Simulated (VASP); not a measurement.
Here is a VASP 6.6.1 calculation.

File INCAR:

```
  PREC = Accurate
  ENCUT = 600
  EDIFF = 1E-6
  ISMEAR = -1
  SIGMA = 0.05
  LREAL = False
  LASPH = True
  NELM = 120
  ALGO = Normal
  ISIF = 2
  LWAVE = False
  LCHARG = False
  GGA = PE
  NBANDS = 16
  GGA_COMPAT = False
```

The input KPOINTS:

```
Automatic mesh
0
Gamma
  9 9 9
```

File POSCAR:

```
TiO
1.0
    0.0000000000      2.4188837791      2.4188837791
    2.4188837791      0.0000000000      2.4188837791
    2.4188837791      2.4188837791      0.0000000000
Ti O
1 1
Direct
    0.0000000000      0.0000000000      0.0000000000
    0.2500000000      0.2500000000      0.2500000000
```

Potentials or basis: VASP PAW PBE potentials, release 64 (Ti_sv, O).

Run with:

```console
$ cat potpaw_PBE.64/Ti_sv/POTCAR potpaw_PBE.64/O/POTCAR > POTCAR
$ mpirun -np 1 vasp_std > vasp.out
```

(1) Estimate the band gap on the k mesh.

(2) Estimate the pressure.

Results:

(1) zero (bands 9 and 10 overlap by 0.44 eV).

(2) -16.4 GPa.

Caveat: the cell stands under tension; semilocal functionals often make such compounds metallic where correlation or magnetic order opens a gap, which also shifts bond lengths.

The PBE single point behind this (2 atoms in its input) took 45 s (wall time) on one MPI rank of Intel Xeon 8481C. The host was shared with other jobs.
